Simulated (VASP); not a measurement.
# Al (Fm-3m) in VASP: a series of runs

Runs on Al. Level: LDA. Tasks: single point.

Everything below comes from runs of VASP 6.6.1. Logs are shortened: lines on timing, memory, paths and dates and some standing lists are left out, and cuts for length are marked.

### 1 The cell of the first run

Symmetry: Fm-3m, No. 225, cubic system. The conventional cell has a = 4.017 Å, b = 4.017 Å, c = 4.017 Å, α = 90.00°, β = 90.00°, γ = 90.00°. Within 3.7 Å of Al (site symmetry m-3m) lie 12 Al at 2.84 Å.

### 2 Single point, LDA (16.21 Å³/atom)

INCAR

```
SYSTEM = Al
PREC = Accurate
ENCUT = 500
EDIFF = 1E-6
ISMEAR = 0
SIGMA = 0.05
LREAL = .False.
LASPH = .True.
NELM = 120
ALGO = Normal
ISIF = 2
LWAVE = .False.
LCHARG = .False.
GGA = CA
NBANDS = 8
GGA_COMPAT = .False.
```

KPOINTS

```
regular mesh
0
Gamma
  18 18 18
  0 0 0
```

POSCAR

```
Al
1.0
    0.0000000000      2.0085733155      2.0085733155
    2.0085733155      0.0000000000      2.0085733155
    2.0085733155      2.0085733155      0.0000000000
Al
1
Direct
    0.0000000000      0.0000000000      0.0000000000
```

Potentials or basis: VASP PAW LDA potentials, release 64 (Al).

Started as:

```console
cat potpaw_LDA.64/Al/POTCAR > POTCAR
mpirun -np 1 vasp_std > vasp.out
```

OUTCAR:

```text
SYSTEM = Al
   PREC = Accurate
   ENCUT = 500
   EDIFF = 1E-6
   ISMEAR = 0
   LREAL = .False.
   LASPH = .True.
   NELM = 120
   ISIF = 2
   GGA = CA

 ion  position               nearest neighbor table
   1  0.000  0.000  0.000-

  LATTYP: Found a face centered cubic cell.
 ALAT       =     4.0171466310

  Lattice vectors:

 A1 = (   0.0000000000,   2.0085733155,   2.0085733155)
 A2 = (   2.0085733155,   0.0000000000,   2.0085733155)
 A3 = (   2.0085733155,   2.0085733155,   0.0000000000)

Analysis of symmetry for initial positions (statically):
=====================================================================
 Subroutine PRICEL returns:
 Original cell was already a primitive cell.

 Routine SETGRP: Setting up the symmetry group for a
 face centered cubic supercell.

 Subroutine GETGRP returns: Found 48 space group operations
 (whereof 48 operations were pure point group operations)
 out of a pool of 48 trial point group operations.

The static configuration has the point symmetry O_h .

Analysis of symmetry for dynamics (positions and initial velocities):
=====================================================================
 Subroutine PRICEL returns:
 Original cell was already a primitive cell.

 Routine SETGRP: Setting up the symmetry group for a
 face centered cubic supercell.

 Subroutine GETGRP returns: Found 48 space group operations
 (whereof 48 operations were pure point group operations)
 out of a pool of 48 trial point group operations.

The dynamic configuration has the point symmetry O_h .

 Subroutine INISYM returns: Found 48 space group operations
 (whereof 48 operations are pure point group operations),
 and found     1 'primitive' translations

----------------------------------------------------------------------------------------

                                     Primitive cell

  volume of cell :      16.2066

  direct lattice vectors                    reciprocal lattice vectors
     0.000000000  2.008573316  2.008573316    -0.248932910  0.248932910  0.248932910
     2.008573316  0.000000000  2.008573316     0.248932910 -0.248932910  0.248932910
     2.008573316  2.008573316  0.000000000     0.248932910  0.248932910 -0.248932910

  length of vectors
     2.840551624  2.840551624  2.840551624     0.431164447  0.431164447  0.431164447

  position of ions in fractional coordinates (direct lattice)
     0.000000000  0.000000000  0.000000000

  ion indices of the primitive-cell ions
   primitive index   ion index
                 1           1

----------------------------------------------------------------------------------------

 KPOINTS: regular mesh

Automatic generation of k-mesh.
 Grid dimensions read from file:
 generate k-points for:   18   18   18

 Generating k-lattice:

  Cartesian coordinates                     Fractional coordinates (reciprocal lattice)
    -0.013829606  0.013829606  0.013829606     0.055555556  0.000000000  0.000000000
     0.013829606 -0.013829606  0.013829606     0.000000000  0.055555556  0.000000000
     0.013829606  0.013829606 -0.013829606     0.000000000  0.000000000  0.055555556

  Length of vectors
     0.023953580  0.023953580  0.023953580

  Shift w.r.t. Gamma in fractional coordinates (k-lattice)
     0.000000000  0.000000000  0.000000000

 Subroutine IBZKPT returns following result:
 ===========================================

 Found    195 irreducible k-points:

 Following reciprocal coordinates:
            Coordinates               Weight
  0.000000  0.000000  0.000000      1.000000
  0.055556  0.000000  0.000000      8.000000
  0.111111  0.000000  0.000000      8.000000
  0.166667  0.000000  0.000000      8.000000
  0.222222  0.000000  0.000000      8.000000
  0.277778  0.000000  0.000000      8.000000
[... 16 lines left out ...]
 -0.277778  0.055556  0.000000     24.000000
 -0.222222  0.055556  0.000000     24.000000
 [... further k-points ...]
   k-points           NKPTS =    195   k-points in BZ     NKDIM =    195   number of bands    NBANDS=      8
   number of dos      NEDOS =    301   number of ions     NIONS =      1
   total plane-waves  NPLWV =  13824
   dimension x,y,z NGX =    24 NGY =   24 NGZ =   24
   dimension x,y,z NGXF=    48 NGYF=   48 NGZF=   48
   ions per type =               1
   NGX,Y,Z   is equivalent  to a cutoff of  14.05, 14.05, 14.05 a.u.
   NGXF,Y,Z  is equivalent  to a cutoff of  28.09, 28.09, 28.09 a.u.
 SYSTEM =  Al
   PREC   = accura    normal or accurate (medium, high low for compatibility)
   ISTART =      0    job   : 0-new  1-cont  2-samecut
   ICHARG =      2    charge: 1-file 2-atom 10-const
   ISPIN  =      1    spin polarized calculation?
   LNONCOLLINEAR =      F non collinear calculations
   LSORBIT =      F    spin-orbit coupling
   LASPH  =      T    aspherical Exc in radial PAW
   ENCUT  =  500.0 eV  36.75 Ry    6.06 a.u.   5.18  5.18  5.18*2*pi/ulx,y,z
   NELM   =    120;   NELMIN=  2; NELMDL= -5     # of ELM steps
   EDIFF  = 0.1E-05   stopping-criterion for ELM
   LREAL  =      F    real-space projection
   EDIFFG = 0.1E-04   stopping-criterion for IOM
   NSW    =      0    number of steps for IOM
   IBRION =     -1    ionic relax: 0-MD 1-quasi-New 2-CG
   NFREE  =      0    steps in history (QN), initial steepest desc. (CG)
   ISIF   =      2    stress and relaxation
   ISYM   =      2    0-nonsym 1-usesym 2-fastsym
   POTIM  = 0.5000    time-step for ionic-motion
   TEBEG  =    0.0;   TEEND  =   0.0 temperature during run
   PSTRESS=    0.0 pullay stress
   NELECT =       3.0000    total number of electrons
   NUPDOWN=      -1.0000    fix difference up-down
   EMIN   =  10.00;   EMAX   =-10.00  energy-range for DOS
   EFERMI =   0.00;   METHOD = LEGACY
   ISMEAR =     0;   SIGMA  =   0.05  broadening in eV -4-tet -1-fermi 0-gaus
   EFERMI_NEDOS =   21; number of points for ismear=-14 and -15
   IALGO  =     38    algorithm
   IMIX   =      4    mixing-type and parameters
     AMIX     =   0.40;   BMIX     =  1.00
     AMIX_MAG =   1.60;   BMIX_MAG =  1.00
  volume/ion in A,a.u.               =      16.21       109.37
  Fermi-wavevector in a.u.,A,eV,Ry     =   0.933006  1.763125 11.843863  0.870499
  Thomas-Fermi vector in A             =   2.059662
   LORBIT       =      0    0 simple, 1 ext, 2 COOP (PROOUT), +10 PAW based schemes
   GGA     = CA    functional components
   LHFCALC =     F    Hartree Fock is set to
   AEXX    =    0.0000 exact exchange contribution
   IVDW    =     0    specifies the selected vdW correction
   LEPSILON=     F    determine dielectric tensor
   LRPA    =     F    only Hartree local field effects (RPA)
 non-spin polarized calculation
 Gauss-broadening in eV      SIGMA  =   0.05
  energy-cutoff  :      500.00
  volume of cell :       16.21
 maximum number of plane-waves:       424
 NGX is ok and might be reduce to    24

 number of electron       3.0000000 magnetization

 Free energy of the ion-electron system (eV)
  ---------------------------------------------------
  ext. energy  EPLUGINS =         0.00000000
  ---------------------------------------------------
  free energy    TOTEN  =        -4.18656496 eV

  energy without entropy =       -4.18548276  energy(sigma->0) =       -4.18602386

 E-fermi :   7.9661     XC(G=0): -10.4101

 val. band max:        7.9627135626   @ k =  -0.2778   0.2778   0.0556
 cond. band min:       7.9736455202   @ k =  -0.2778   0.5000   0.2222
 fundamental gap:      0.0109319576
 Fermi energy:         7.9660820023

 k-point     1 :       0.0000    0.0000    0.0000
  band No.  band energies     occupation
      1      -3.2455      2.00000
      2      20.6470      0.00000
      3      20.6470      0.00000
      4      20.6470      0.00000
      5      22.1048      0.00000
      6      22.1048      0.00000
      7      22.1048      0.00000
      8      24.7220      0.00000

 k-point     2 :       0.0556    0.0000    0.0000
  band No.  band energies     occupation
      1      -3.1608      2.00000
      2      19.1281      0.00000
      3      20.3291      0.00000
      4      20.3291      0.00000
      5      22.5522      0.00000
      6      22.5522      0.00000
      7      22.7181      0.00000
      8      25.5743      0.00000

 k-point     3 :       0.1111    0.0000    0.0000
  band No.  band energies     occupation
      1      -2.9070      2.00000
      2      16.9019      0.00000
      3      19.8128      0.00000
      4      19.8128      0.00000
      5      22.8270      0.00000
      6      23.4232      0.00000
      7      23.4232      0.00000
      8      25.9538      0.00000

 k-point     4 :       0.1667    0.0000    0.0000
  band No.  band energies     occupation
      1      -2.4850      2.00000
      2      14.6565      0.00000
      3      19.3650      0.00000
      4      19.3650      0.00000
      5      22.6858      0.00000
      6      24.0138      0.00000
      7      24.0138      0.00000
      8      25.3349      0.00000

 k-point     5 :       0.2222    0.0000    0.0000
  band No.  band energies     occupation
      1      -1.8964      2.00000
      2      12.4847      0.00000
      3      19.0364      0.00000
      4      19.0364      0.00000
      5      22.5272      0.00000
      6      23.2684      0.00000
      7      23.2684      0.00000
      8      26.2512      0.00000
[... 177 lines left out ...]
 k-point    22 :      -0.3333    0.0556    0.0000
  band No.  band energies     occupation
      1       0.1856      2.00000
      2       7.9242      1.76363
      3      17.1220      0.00000
      4      19.9067      0.00000
      5      20.1316      0.00000
      6      21.5033      0.00000
      7      23.1041      0.00000
      8      26.0236      0.00000

 k-point    23 :      -0.2778    0.0556    0.0000
  band No.  band energies     occupation
      1      -0.7822      2.00000
      2       9.8212      0.00000
      3      17.1392      0.00000
      4      20.0049      0.00000
      5      20.9159      0.00000
      6      22.3733      0.00000
      7      23.0460      0.00000
      8      26.8140      0.00000

 k-point    24 :      -0.2222    0.0556    0.0000
  band No.  band energies     occupation
      1      -1.5891      2.00000
      2      11.8413      0.00000
      3      17.3012      0.00000
      4      20.1510      0.00000
      5      21.8984      0.00000
      6      23.0366      0.00000
      7      23.4092      0.00000
      8      25.6179      0.00000

 [... further k-points ...]

------------------------ aborting loop because EDIFF is reached ----------------------------------------

  FORCE on cell =-STRESS in cart. coord.  units (eV):
  Direction    XX          YY          ZZ          XY          YZ          ZX
  --------------------------------------------------------------------------------------
  -------------------------------------------------------------------------------------
  Total       -0.1868973     -0.1868973     -0.1868973      0.0000000     -0.0000000      0.0000000
  in kB      -18.4765351    -18.4765351    -18.4765351      0.0000000     -0.0000000      0.0000000
  external PRESSURE =     -18.4765351 kB  Pullay stress =       0.0000000 kB

 VOLUME and BASIS-vectors are now :
 -----------------------------------------------------------------------------
  energy-cutoff  :      500.00
  volume of cell :       16.21
      direct lattice vectors                 reciprocal lattice vectors
     0.000000000  2.008573316  2.008573316    -0.248932910  0.248932910  0.248932910
     2.008573316  0.000000000  2.008573316     0.248932910 -0.248932910  0.248932910
     2.008573316  2.008573316  0.000000000     0.248932910  0.248932910 -0.248932910

 POSITION                                       TOTAL-FORCE (eV/Angst)
 -----------------------------------------------------------------------------------
      0.00000      0.00000      0.00000         0.000000     -0.000000      0.000000
 -----------------------------------------------------------------------------------
    total drift:                                0.000000     -0.000000     -0.000000

  FREE ENERGIE OF THE ION-ELECTRON SYSTEM (eV)
  ---------------------------------------------------
  free  energy   TOTEN  =        -4.1865649624 eV

  energy  without entropy=       -4.1854827622  energy(sigma->0) =       -4.18602386
```

Wall time 10 s (1 thread of Intel Xeon 8481C, shared host); peak memory 0.13 GiB.

What came out:

* Free energy: -4.1866 eV
* Pressure: -1.8 GPa
* Band gap on the k mesh: zero (an odd number of electrons rules out a gap without spin polarisation)

(Part 1 of 2 ends here.)

The gap in the log of VASP goes by the Fermi energy; the results here count the filled bands.